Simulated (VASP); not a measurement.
# Cu: relaxation of the atoms with r2SCAN

Cu, a slab with vacuum:

```xyz
5
Lattice="2.5305 0.0000 0.0000 -1.2653 2.1915 0.0000 0.0000 0.0000 25.2597" Properties=species:S:1:pos:R:3 pbc="T T T"
Cu    1.2653    0.7305    8.5000
Cu    0.0000    1.4610   10.5649
Cu    1.2653    0.7305   12.6299
Cu    0.0000    1.4610   14.6948
Cu    1.2653    0.7305   16.7597
```

```yaml
Program: VASP 6.6.1
Task: relaxation of the atoms
Functional: r2SCAN
Potentials_or_basis: VASP PAW PBE potentials, release 64 (Cu)
Cutoff: 520 eV
k_mesh: 12 × 12 × 1
Occupations: gaussian, width 0.1 eV
Spin: no spin polarisation
Dipole_correction: yes
Atoms_held_fixed_from_0: "[0, 1]"
Further_INCAR_settings: ALGO = Normal; EDIFF = 1e-06; IBRION = 2; EDIFFG = -0.03; NSW = 90
```

| Property | Result |
| --- | --- |
| Energy gained by relaxing | 0.0 meV/atom |
| Ionic steps | 2 |
| Band gap on the k mesh | zero (an odd number of electrons rules out a gap without spin polarisation) |

Final structure:
```
Cu
1.0
     2.53050    0.00000    0.00000
    -1.26525    2.19148    0.00000
     0.00000    0.00000   25.25971
Cu
5
Direct
  0.66667 0.33333 0.33650
  0.33333 0.66667 0.41825
  0.66667 0.33333 0.50000
  0.33333 0.66667 0.58175
  0.66667 0.33333 0.66342
```

Levels at points of the mesh, in eV from the Fermi level:
```csv
k point,band 24,band 25,band 26,band 27,band 28,band 29,band 30,band 31,band 32,band 33
"(0.00, 0.00, 0.00)",-1.93,-1.93,-1.81,-1.81,-1.77,-1.77,-1.06,-0.35,4.43,4.80
"(0.50, 0.00, 0.00)",-1.48,-1.47,0.03,0.15,0.86,1.49,1.75,5.24,5.59,6.06
```

It took 5.1 min on 2 MPI ranks on AMD EPYC 9R45 96-Core Processor (Zen 5), on a shared host, peak memory 0.29 GiB a rank.
